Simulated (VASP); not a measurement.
Write the native input for VASP 6.6.1 that does the following.

```
Task                   : single point
Functional             : PBE
Potentials or basis    : VASP PAW PBE potentials, release 64 (Li_sv, Te, Tl_d)
Cutoff                 : 520 eV
k mesh                 : 4 × 4 × 4
Occupations            : gaussian, width 0.01 eV
Spin                   : no spin polarisation
Dipole correction      : no
Further INCAR settings : ALGO = Normal; EDIFF = 1e-06; NBANDS = 22
```

The structure of LiTlTe2 lies in POSCAR:

```
LiTlTe2
1.0
    4.6582316527      0.0000000000      0.0000000000
    0.0000000000      4.6582316527      0.0000000000
    0.0000000000      0.0000000000      6.4622872248
Li Te Tl
1 2 1
Direct
    0.0000000000      0.0000000000      0.0000000000
    0.0000000000      0.5000000000      0.2268560347
    0.5000000000      0.0000000000      0.7731439653
    0.5000000000      0.5000000000      0.5000000000
```

These files were run (other wordings do the same):

INCAR

```
SYSTEM = LiTlTe2
PREC = Accurate
ENCUT = 520
EDIFF = 1E-6
ISMEAR = 0
SIGMA = 0.01
LREAL = .FALSE.
LASPH = .TRUE.
NELM = 80
ALGO = Normal
ISIF = 2
LWAVE = .FALSE.
LCHARG = .FALSE.
GGA = PE
NBANDS = 22
```

KPOINTS

```
regular mesh
0
G
  4 4 4
  0 0 0
```

Potentials or basis: VASP PAW PBE potentials, release 64 (Li_sv, Te, Tl_d).

The run is started by

```console
$ cat potpaw_PBE.64/Li_sv/POTCAR potpaw_PBE.64/Te/POTCAR potpaw_PBE.64/Tl_d/POTCAR > POTCAR
$ mpirun -np 1 vasp_std > vasp.out
```

Results of the run:

The largest force is 0.010 eV/Å. The band gap on the k mesh is 0.09 eV.

Caveat: spin-orbit coupling is left out, which moves the levels of the heavy elements.

It took 44 s on 1 thread of Intel Xeon 8481C (shared host), peak memory 0.26 GiB.
